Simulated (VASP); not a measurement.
A run of VASP 6.6.1 is set up as follows.

The input INCAR:

```
SYSTEM = Li2S
  ALGO = Normal
  EDIFF = 1E-6
  ENCUT = 520
  GGA = PE
  ISIF = 2
  ISMEAR = -1
  LASPH = .True.
  LCHARG = .False.
  LREAL = Auto
  LWAVE = .False.
  NBANDS = 66
  NELM = 100
  PREC = Accurate
  SIGMA = 0.086
```

File KPOINTS:

```
k-points
0
Gamma
  2 2 2
  0 0 0
```

The input POSCAR:

```
Li2S
1.0
    0.0000000000      5.6905884330      5.6905884330
    5.6905884330      0.0000000000      5.6905884330
    5.6905884330      5.6905884330      0.0000000000
S Li
8 16
Direct
    0.0003560265      0.0002556853      0.0035824063
    0.0082104866     -0.0058019483      0.5051144594
   -0.0005598718      0.4986946488      0.0061239713
   -0.0006581042      0.5048070219      0.4975954654
    0.5032620148     -0.0007823444     -0.0039034628
    0.5046331383     -0.0044781836      0.4982596323
    0.5007214163      0.4990126300     -0.0022234080
    0.4988644028      0.5049911857      0.4949945042
    0.0973389671      0.1279737603      0.1231535206
    0.3707440847      0.3903624425      0.3780816387
    0.1187866612      0.1352951473      0.6384088470
    0.3913930916      0.3446140980      0.8652827485
    0.1446553392      0.6232926598      0.1155072112
    0.3796528295      0.8634087771      0.3637209094
    0.1097773117      0.6345715461      0.6266572503
    0.3737453560      0.8592144833      0.8933323961
    0.6335799966      0.1318150151      0.1132299423
    0.8714285101      0.3773637868      0.3771008966
    0.6134991207      0.1313233260      0.6161884735
    0.8590243448      0.3807419963      0.8846324171
    0.6108402568      0.6390260942      0.1047107003
    0.8707404442      0.8645753524      0.3847414948
    0.6222360028      0.6310904474      0.6265148221
    0.8640515929      0.8805820451      0.8908449556
```

Potentials or basis: VASP PAW PBE potentials, release 64 (S, Li_sv).

The run is started by

```console
$ cat potpaw_PBE.64/S/POTCAR potpaw_PBE.64/Li_sv/POTCAR > POTCAR
$ mpirun -np 1 vasp_std > vasp.out
```

(1) What does it give for the largest force?

(2) What does it give for the band gap on the k mesh?

Answers

(1) 0.783 eV/Å.

(2) 3.02 eV.

Caveat: the k points lie up to 0.48 Å⁻¹ apart; the atoms stand as in a frame of molecular dynamics; the structure was generated, so it needn't be the stable form of Li2S.

Cost: the PBE single point behind this (24 atoms in its input) took 2.4 min of wall time on one MPI rank of Intel Xeon 6975P-C (Granite Rapids). The host was shared, so the time is rough.
